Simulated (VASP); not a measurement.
Here is a VASP 6.6.1 calculation.

The input INCAR:

```
SYSTEM = Ga2AsP
  PREC = Accurate
  ENCUT = 400
  EDIFF = 1E-6
  ISMEAR = -1
  SIGMA = 0.05
  LREAL = .FALSE.
  LASPH = .TRUE.
  NELM = 120
  ALGO = Normal
  ISIF = 2
  LWAVE = .FALSE.
  LCHARG = .TRUE.
  GGA = PS
  LELF = .TRUE.
  LVHAR = .TRUE.
  NBANDS = 26
  GGA_COMPAT = .FALSE.
```

Contents of KPOINTS:

```
Automatic mesh
0
G
  6 6 4
  0 0 0
```

The input POSCAR:

```
Ga2AsP
1.0
    2.8300000000      2.8300000000      0.0000000000
   -2.8300000000      2.8300000000      0.0000000000
    0.0000000000      0.0000000000      5.4661770000
Ga As P
2 1 1
Direct
    0.0000000000      0.0000000000      0.0000000000
    0.5000000000      0.5000000000      0.5177290000
    0.5000000000      0.0000000000      0.2588650000
    0.0000000000      0.5000000000      0.7588650000
```

Potentials or basis: VASP PAW PBE potentials, release 64 (Ga_d, As, P).

Command:

```bash
$ cat potpaw_PBE.64/Ga_d/POTCAR potpaw_PBE.64/As/POTCAR potpaw_PBE.64/P/POTCAR > POTCAR
$ mpirun -np 1 vasp_std > vasp.out
```

Q: What does it give for the largest force?

A: 0.016 eV/Å.

Q: Predict the pressure.

A: -2.1 GPa.

Q: Estimate the band gap on the k mesh.

A: 0.76 eV.

Forces on the atoms (eV/Å):
```
Ga   0.000  0.000 -0.016
Ga   0.000  0.000  0.016
As   0.000  0.000  0.000
P    0.000  0.000  0.000
```

Caveat: semilocal functionals underestimate gaps, and a narrow one can read as zero; the PAW data sets were made with another functional, which shifts forces and pressure a little. A k mesh can miss the band edges.

Cost: the PBEsol single point behind this (4 atoms in its input) took 40 s (wall time) on one MPI rank of Intel Xeon 8481C. The host was shared with other jobs.
